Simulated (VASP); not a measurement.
# Mg5Cd11O16 (P1) in VASP: further runs, part 2 of 2

VASP 6.6.1. The steps go on from the part before.

## 3. Single point, HSE06

This run uses another cell than the first one, of 11.94 Å³/atom.

POSCAR reads:

```
Mg5Cd11O16
1.0
    9.1426910000      0.0000000000      0.0000000000
    0.0000000000      9.1426910000      0.0000000000
    0.0000000000      0.0000000000      9.1426910000
O Cd Mg
32 22 10
Direct
    0.2519920000      0.0186440000      0.9982970000
    0.2507660000      0.0014610000      0.4999330000
    0.2635120000      0.4890350000      0.9870310000
    0.2647580000      0.4997750000      0.5134900000
    0.7487640000      0.0005250000      0.0001770000
    0.7475070000      0.9850960000      0.5002060000
    0.7323950000      0.4987520000      0.9986550000
    0.7345000000      0.5103610000      0.5014710000
    0.0140070000      0.2528270000      0.9874470000
    0.0001410000      0.2512880000      0.5145750000
    0.9983770000      0.7483690000      0.9852710000
    0.9843780000      0.7471640000      0.5133290000
    0.4891800000      0.2653770000      0.0097760000
    0.5003360000      0.2664180000      0.4862120000
    0.4994680000      0.7337720000      0.9952850000
    0.5098240000      0.7349980000      0.5025990000
    0.9997710000      0.0015850000      0.2498280000
    0.0026730000      0.9895670000      0.7499750000
    0.0004440000      0.4982550000      0.2500740000
    0.0147400000      0.5023250000      0.7499340000
    0.4986380000      0.9787830000      0.2493080000
    0.4985850000      0.9842780000      0.7496270000
    0.4975660000      0.5050990000      0.2496750000
    0.4880730000      0.5092970000      0.7491360000
    0.2644160000      0.2525140000      0.2358670000
    0.2401840000      0.2627060000      0.7608770000
    0.2598230000      0.7489310000      0.2498350000
    0.2485770000      0.7367860000      0.7496140000
    0.7319340000      0.2493410000      0.2495200000
    0.7675440000      0.2499070000      0.7501460000
    0.7380280000      0.7483120000      0.2642590000
    0.7473730000      0.7472100000      0.7380820000
    0.0018350000      0.0018020000      0.9967590000
    0.9978050000      0.9982740000      0.5029540000
    0.0037190000      0.4998660000      0.9962870000
    0.9996710000      0.5011310000      0.5038050000
    0.4984910000      0.9997670000      0.0016100000
    0.5006530000      0.9965110000      0.4977150000
    0.2518250000      0.2534390000      0.5009200000
    0.2524160000      0.7479990000      0.9972410000
    0.2521900000      0.7475090000      0.5023130000
    0.7483240000      0.2515030000      0.9995790000
    0.7481670000      0.2509540000      0.5000890000
    0.7462480000      0.7481620000      0.9985090000
    0.2534130000      0.0023310000      0.2477480000
    0.2496130000      0.0000790000      0.7509600000
    0.2527920000      0.5002720000      0.2481670000
    0.7453130000      0.9983310000      0.2514350000
    0.7515970000      0.9965060000      0.7488590000
    0.7453370000      0.5009040000      0.2512850000
    0.7488990000      0.5010390000      0.7491580000
    0.0024430000      0.2496010000      0.2474270000
    0.9962000000      0.7504580000      0.2528050000
    0.4967840000      0.2545740000      0.7510910000
    0.4949240000      0.5017050000      0.9958920000
    0.4991490000      0.5044300000      0.5033860000
    0.2540280000      0.2563990000      0.9965720000
    0.7438350000      0.7457530000      0.5036000000
    0.2530530000      0.5009300000      0.7516810000
    0.0068770000      0.2584400000      0.7525420000
    0.0012000000      0.7464800000      0.7472930000
    0.4969960000      0.2694050000      0.2465330000
    0.5018280000      0.7429990000      0.2547020000
    0.5002830000      0.7419480000      0.7470490000
```

INCAR.step1 reads:

```
PREC     = Accurate       # precision mode
ENCUT    = 520            # plane-wave cutoff, eV
EDIFF    = 1E-5           # SCF threshold, eV
ISMEAR   = -1             # smearing method
SIGMA    = 0.05           # smearing width, eV
LREAL    = Auto         
LASPH    = T              # aspherical terms in the spheres
NELM     = 60             # most SCF steps
ALGO     = Normal         # electronic algorithm
ISIF     = 2              # what is computed and relaxed
LWAVE    = T              # write WAVECAR
GGA      = PE             # functional
NBANDS   = 276            # bands
LUSENCCL = F
```

INCAR.step2 reads:

```
PREC     = Accurate       # precision mode
ENCUT    = 520            # plane-wave cutoff, eV
EDIFF    = 1E-6           # SCF threshold, eV
ISMEAR   = -1             # smearing method
SIGMA    = 0.05           # smearing width, eV
LREAL    = Auto         
LASPH    = T              # aspherical terms in the spheres
NELM     = 60             # most SCF steps
ALGO     = Normal         # electronic algorithm
ISIF     = 2              # what is computed and relaxed
LWAVE    = F              # write WAVECAR
LCHARG   = T              # write CHGCAR
GGA      = PE             # functional
LHFCALC  = T              # exact exchange
HFSCREEN = 0.2079         # screening, 1/A
PRECFOCK = Fast         
LELF     = T              # ELF
LVHAR    = T            
ISTART   = 1            
NBANDS   = 276            # bands
LUSENCCL = F
```

KPOINTS reads:

```
Automatic mesh
0
Gamma
  1 1 1
```

Potentials or basis: VASP PAW PBE potentials, release 64 (O, Cd, Mg).

Command:

```
cat potpaw_PBE.64/O/POTCAR potpaw_PBE.64/Cd/POTCAR potpaw_PBE.64/Mg/POTCAR > POTCAR
cp INCAR.step1 INCAR
mpirun -np 1 vasp_gam > vasp.out
cp INCAR.step2 INCAR
mpirun -np 1 vasp_gam > vasp.out
```

OUTCAR:

```text
PREC = Accurate
   ENCUT = 520
   EDIFF = 1E-6
   ISMEAR = -1
   LREAL = Auto
   LASPH = T
   NELM = 60
   ISIF = 2
   GGA = PE
   LHFCALC = T
   HFSCREEN = 0.2079
   PRECFOCK = Fast
   ISTART = 1

 ion  position               nearest neighbor table
   1  0.252  0.019  0.998-  57 2.17  37 2.26  46 2.27  45 2.29  33 2.29  40 2.47
   2  0.251  0.001  0.500-  38 2.29  46 2.30  39 2.30  45 2.31  34 2.31  41 2.32
   3  0.264  0.489  0.987-  55 2.12  57 2.13  59 2.16  40 2.37  35 2.38  47 2.39
   4  0.265  0.500  0.513-  56 2.15  59 2.18  39 2.26  41 2.27  36 2.43  47 2.43
   5  0.749  0.001  0.000-  37 2.29  42 2.29  48 2.30  49 2.30  44 2.31  33 2.31
   6  0.748  0.985  0.500-  58 2.19  38 2.26  49 2.28  48 2.28  34 2.29  43 2.43
[... 76 lines left out ...]
  58  0.744  0.746  0.504-  16 2.14  32 2.14   8 2.15   6 2.19  31 2.19  12 2.20  56 3.14  64 3.15
                            51 3.17  63 3.17  38 3.19  49 3.21  50 3.21  36 3.24  61 3.24  53 3.25
  59  0.253  0.501  0.752-  24 2.15   3 2.16  28 2.16  20 2.18   4 2.18  26 2.18  55 3.14  64 3.16
                            60 3.16  57 3.16  54 3.17  40 3.18  35 3.19  56 3.20  41 3.21  61 3.22
  60  0.007  0.258  0.753-  26 2.13   9 2.15  10 2.18  30 2.19  20 2.23  18 2.46  35 3.14  59 3.16
                            57 3.18  36 3.18  39 3.21  51 3.24  33 3.24  46 3.24  42 3.27  34 3.30
  61  0.001  0.746  0.747-  12 2.14  11 2.18  18 2.22  20 2.24  28 2.26  32 2.32  36 3.16  35 3.20
                            41 3.21  34 3.21  59 3.22  51 3.22  49 3.23  40 3.24  58 3.24  46 3.25
  62  0.497  0.269  0.247-  25 2.13  23 2.16  29 2.16  13 2.17  14 2.19  21 2.66  47 3.07  50 3.10
                            55 3.12  56 3.18  57 3.19  42 3.23  39 3.23  43 3.27  45 3.30  37 3.33
  63  0.502  0.743  0.255-  21 2.16  31 2.16  23 2.18  27 2.21  16 2.27  15 2.37  50 3.14  56 3.15
                            58 3.17  47 3.18  38 3.21  41 3.21  48 3.23  55 3.24  44 3.24  40 3.28
  64  0.500  0.742  0.747-  24 2.13  22 2.22  16 2.24  32 2.26  15 2.27  28 2.30  56 3.11  58 3.15
                            59 3.16  55 3.16  51 3.17  41 3.19  44 3.22  40 3.22  38 3.26  49 3.27

  LATTYP: Found a simple cubic cell.
 ALAT       =     9.1426910000

  Lattice vectors:

 A1 = (   9.1426910000,   0.0000000000,   0.0000000000)
 A2 = (   0.0000000000,   9.1426910000,   0.0000000000)
 A3 = (   0.0000000000,   0.0000000000,   9.1426910000)

Analysis of symmetry for initial positions (statically):
=====================================================================
 Subroutine PRICEL returns:
 Original cell was already a primitive cell.

 Routine SETGRP: Setting up the symmetry group for a
 simple cubic supercell.

 Subroutine GETGRP returns: Found  1 space group operations
 (whereof  1 operations were pure point group operations)
 out of a pool of 48 trial point group operations.

The static configuration has the point symmetry C_1 .

Analysis of symmetry for dynamics (positions and initial velocities):
=====================================================================
 Subroutine PRICEL returns:
 Original cell was already a primitive cell.

 Routine SETGRP: Setting up the symmetry group for a
 simple cubic supercell.

 Subroutine GETGRP returns: Found  1 space group operations
 (whereof  1 operations were pure point group operations)
 out of a pool of 48 trial point group operations.

The dynamic configuration has the point symmetry C_1 .

 Subroutine INISYM returns: Found  1 space group operations
 (whereof  1 operations are pure point group operations),
 and found     1 'primitive' translations

[... 186 lines left out ...]
   ISTART =      1    job   : 0-new  1-cont  2-samecut
   ICHARG =      0    charge: 1-file 2-atom 10-const
   ISPIN  =      1    spin polarized calculation?
   LNONCOLLINEAR =      F non collinear calculations
   LSORBIT =      F    spin-orbit coupling
   LASPH  =      T    aspherical Exc in radial PAW
   ENCUT  =  520.0 eV  38.22 Ry    6.18 a.u.  17.00 17.00 17.00*2*pi/ulx,y,z
   NELM   =     60;   NELMIN=  2; NELMDL=  0     # of ELM steps
   EDIFF  = 0.1E-05   stopping-criterion for ELM
   LREAL  =      T    real-space projection
   EDIFFG = 0.1E-04   stopping-criterion for IOM
   NSW    =      0    number of steps for IOM
   IBRION =     -1    ionic relax: 0-MD 1-quasi-New 2-CG
   NFREE  =      0    steps in history (QN), initial steepest desc. (CG)
   ISIF   =      2    stress and relaxation
   ISYM   =      3    0-nonsym 1-usesym 2-fastsym
   POTIM  = 0.5000    time-step for ionic-motion
   TEBEG  =    0.0;   TEEND  =   0.0 temperature during run
   PSTRESS=    0.0 pullay stress
   NELECT =     476.0000    total number of electrons
   NUPDOWN=      -1.0000    fix difference up-down
   EMIN   =  10.00;   EMAX   =-10.00  energy-range for DOS
   EFERMI =   0.00;   METHOD = LEGACY
   ISMEAR =    -1;   SIGMA  =   0.05  broadening in eV -4-tet -1-fermi 0-gaus
   EFERMI_NEDOS =   21; number of points for ismear=-14 and -15
   IALGO  =     38    algorithm
   IMIX   =      1    mixing-type and parameters
     AMIX     =   0.40;   BMIX     =  1.00
     AMIX_MAG =   1.60;   BMIX_MAG =  1.00
  volume/ion in A,a.u.               =      11.94        80.58
  Fermi-wavevector in a.u.,A,eV,Ry     =   1.398094  2.642015 26.594865  1.954667
  Thomas-Fermi vector in A             =   2.521286
   LORBIT       =      0    0 simple, 1 ext, 2 COOP (PROOUT), +10 PAW based schemes
   GGA     = PE    functional components
   LHFCALC =     T    Hartree Fock is set to
   PRECFOCK=fast      Normal, Fast or Accurate (Low or Medium for compatibility)
   ENCUT4O =  -1.0   cutoff for four orbital integrals eV
   NKREDX  =     1    reduce k-point grid by
   NKREDY  =     1    reduce k-point grid by
   NKREDZ  =     1    reduce k-point grid by
   AEXX    =    0.2500 exact exchange contribution
   HFSCREEN=    0.2079 screening length (either q_TF or 0.3 A-1)
   HFSCREENC=   0.2079 screening length for correlation (either q_TF or 0.3 A-1)
   ENCUTFOCK=  -1.0 apply spherical cutoff to Coloumb kernel
   IVDW    =     0    specifies the selected vdW correction
   LEPSILON=     F    determine dielectric tensor
   LRPA    =     F    only Hartree local field effects (RPA)
 non-spin polarized calculation
  energy-cutoff  :      520.00
  volume of cell :      764.23
 maximum number of plane-waves:     10189
 NGX is ok and might be reduce to    70

 number of electron     476.0000020 magnetization

 Free energy of the ion-electron system (eV)
  ---------------------------------------------------
  ext. energy  EPLUGINS =         0.00000000
  ---------------------------------------------------
  free energy    TOTEN  =      -357.54784648 eV

  energy without entropy =     -357.54784542  energy(sigma->0) =     -357.54784595

 E-fermi :   2.5013     XC(G=0):  -9.4004

 val. band max:        1.7252551626   @ k =   0.0000   0.0000   0.0000
 cond. band min:       3.2490082508   @ k =   0.0000   0.0000   0.0000
 fundamental gap:      1.5237530882
 Fermi energy:         2.5012884512

 k-point     1 :       0.0000    0.0000    0.0000
  band No.  band energies     occupation
      1     -17.7440      2.00000
      2     -17.4554      2.00000
      3     -17.3540      2.00000
      4     -17.3103      2.00000
      5     -17.2335      2.00000
      6     -17.1893      2.00000
[... 242 lines left out ...]
    249       7.7613      0.00000
    250       7.8783      0.00000
 [bands above 250 left out]

------------------------ aborting loop because EDIFF is reached ----------------------------------------

  FORCE on cell =-STRESS in cart. coord.  units (eV):
  Direction    XX          YY          ZZ          XY          YZ          ZX
  --------------------------------------------------------------------------------------
  -------------------------------------------------------------------------------------
  Total        7.6486081      9.3731122      8.3117343     -1.3575247      0.4369646     -1.6983860
  in kB       16.0350702     19.6504397     17.4252937     -2.8460085      0.9160828     -3.5606136
  external PRESSURE =      17.7036012 kB  Pullay stress =       0.0000000 kB

 VOLUME and BASIS-vectors are now :
 -----------------------------------------------------------------------------
  energy-cutoff  :      520.00
  volume of cell :      764.23
      direct lattice vectors                 reciprocal lattice vectors
     9.142691000  0.000000000  0.000000000     0.109376988  0.000000000  0.000000000
     0.000000000  9.142691000  0.000000000     0.000000000  0.109376988  0.000000000
     0.000000000  0.000000000  9.142691000     0.000000000  0.000000000  0.109376988

 POSITION                                       TOTAL-FORCE (eV/Angst)
 -----------------------------------------------------------------------------------
      2.30388      0.17046      9.12712         0.007367      0.101084      0.001357
      2.29268      0.01336      4.57073        -0.003588      0.038454     -0.006038
      2.40921      4.47110      9.02412         0.072754     -0.063240     -0.055569
      2.42060      4.56929      4.69468         0.067228     -0.011262      0.047937
      6.84572      0.00480      0.00162         0.004611      0.027451      0.014063
      6.83423      9.00643      4.57323        -0.006243     -0.025369     -0.008345
[... 56 lines left out ...]
      4.58806      6.79301      2.32866         0.044046     -0.024717      0.063439
      4.57393      6.78340      6.83004         0.015763     -0.101113     -0.052376
 -----------------------------------------------------------------------------------
    total drift:                                0.002993     -0.007413      0.002349

  FREE ENERGIE OF THE ION-ELECTRON SYSTEM (eV)
  ---------------------------------------------------
  free  energy   TOTEN  =      -357.5478464804 eV

  energy  without entropy=     -357.5478454174  energy(sigma->0) =     -357.54784595
```

Run time: 14 min. Hardware: 1 × NVIDIA H100 80GB with 1 thread of Intel Xeon Platinum 8481C at 2.70GHz (Sapphire Rapids), shared host; peak memory 1.6 GiB.

Results:

```
Free energy            : -357.5478 eV
Pressure               : 1.8 GPa
Largest force          : 0.156 eV/Å
Band gap on the k mesh : 1.52 eV
```

Forces on the atoms (eV/Å):
```
O    0.007  0.101  0.001
O   -0.004  0.038 -0.006
O    0.073 -0.063 -0.056
O    0.067 -0.011  0.048
O    0.005  0.027  0.014
O   -0.006 -0.025 -0.008
O   -0.063 -0.018  0.002
O   -0.067  0.043  0.004
O    0.020 -0.002 -0.018
O   -0.014 -0.013  0.023
O   -0.026  0.003 -0.020
O   -0.063 -0.007  0.026
O   -0.033  0.055  0.013
O    0.014  0.048 -0.024
O    0.017 -0.072  0.007
O    0.045 -0.070  0.002
O    0.004 -0.039  0.002
O    0.016 -0.051 -0.002
O    0.002  0.015  0.002
O    0.054  0.007 -0.005
O    0.002 -0.070 -0.001
O   -0.007 -0.040  0.002
O   -0.009  0.006  0.001
O   -0.058  0.024  0.001
O    0.012 -0.010 -0.037
O   -0.020  0.029  0.037
O   -0.002  0.019 -0.001
O   -0.039 -0.029 -0.007
O   -0.029 -0.030  0.000
O    0.051 -0.023  0.004
O   -0.009  0.008  0.050
O    0.005  0.004 -0.047
Cd   0.039  0.035 -0.078
Cd  -0.041 -0.044  0.078
Cd   0.088 -0.038 -0.111
Cd  -0.001  0.033  0.102
Cd  -0.028 -0.006  0.037
Cd   0.043 -0.098 -0.034
Cd   0.026  0.054  0.052
Cd   0.064 -0.091 -0.061
Cd   0.094 -0.064  0.065
Cd  -0.046  0.023  0.001
Cd  -0.023  0.047 -0.001
Cd  -0.059 -0.027 -0.046
Cd   0.076  0.036 -0.039
Cd  -0.042  0.003  0.035
Cd   0.131 -0.037 -0.044
Cd  -0.070 -0.033  0.034
Cd   0.026 -0.073 -0.040
Cd  -0.133  0.049  0.037
Cd  -0.039  0.087 -0.045
Cd   0.035 -0.008 -0.038
Cd  -0.038  0.017  0.035
Cd  -0.093  0.114  0.052
Mg  -0.076 -0.006 -0.013
Mg   0.013  0.094  0.012
Mg   0.041  0.070 -0.042
Mg  -0.083 -0.038  0.036
Mg   0.038 -0.002  0.045
Mg   0.080  0.065  0.041
Mg   0.003 -0.014 -0.035
Mg  -0.032  0.124 -0.050
Mg   0.044 -0.025  0.063
Mg   0.016 -0.101 -0.052
```

Caveat: the k points lie up to 0.69 Å⁻¹ apart; the PAW data sets were made with another functional, which shifts forces and pressure a little. A k mesh can miss the band edges.
